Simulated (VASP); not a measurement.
A run of VASP 6.6.1 is set up as follows.

Contents of INCAR:

```
SYSTEM = HoNb3I
ALGO = Normal
EDIFF = 1E-7
EDIFFG = -0.04
ENCUT = 500
GGA = PE
GGA_COMPAT = .False.
IBRION = 2
ISIF = 3
ISMEAR = 0
LASPH = .True.
LCHARG = .False.
LMAXMIX = 6
LREAL = .False.
LWAVE = .False.
NELM = 200
NELMIN = 4
NSW = 90
PREC = Accurate
SIGMA = 0.1
```

KPOINTS

```
k-points
0
Gamma
  4 4 4
  0 0 0
```

The input POSCAR:

```
HoNb3I
1.0
    4.8741589900      0.0000000000      0.0000000000
    0.0000000000      4.8741589900      0.0000000000
    0.0000000000      0.0000000000      4.8741589900
Ho Nb I
1 3 1
Direct
    0.0000000000      0.0000000000      0.0000000000
    0.5000000000      0.0000000000      0.0000000000
    0.0000000000      0.5000000000      0.0000000000
    0.0000000000      0.0000000000      0.5000000000
    0.5000000000      0.5000000000      0.5000000000
```

Potentials or basis: VASP PAW PBE potentials, release 64 (Ho_3, Nb_sv, I), 4f in core.

Launch:

```bash
$ cat potpaw_PBE.64/Ho_3/POTCAR potpaw_PBE.64/Nb_sv/POTCAR potpaw_PBE.64/I/POTCAR > POTCAR
$ mpirun -np 1 vasp_std > vasp.out
```

Question: Predict the relaxed volume.

Answer: 26.44 Å³/atom.

Question: Predict the space group after relaxing (to 0.1 Å).

Answer: Pm-3m (No. 221).

Question: Estimate the relaxed cell.

Answer: a = 5.094 Å, b = 5.094 Å, c = 5.094 Å, α = 90.00°, β = 90.00°, γ = 90.00°.

Final structure:
```
Ho Nb I
1.0
     5.09425    0.00000    0.00000
     0.00000    5.09425    0.00000
     0.00000    0.00000    5.09425
Ho Nb I
1 3 1
Cartesian
  0.0000 0.0000 0.0000
  2.5471 0.0000 0.0000
  0.0000 2.5471 0.0000
  0.0000 0.0000 2.5471
  2.5471 2.5471 2.5471
```

Caveat: spin-orbit coupling is left out, which moves the levels of the heavy elements; the 4f electrons are frozen in the core, so they carry no moment and show no levels; an odd number of electrons without spin polarisation forces a metal; a magnetic or distorted state may lie lower; the run has no spin polarisation. Spin polarisation is off, so any magnetic state and its effect on volume and gap are missing.

The PBE cell relaxation behind this (5 atoms in its input) took 3.8 min of wall time on one MPI rank of Intel Xeon Platinum 8259CL (Skylake/Cascade Lake). The host was shared with other jobs, which can slow a run.
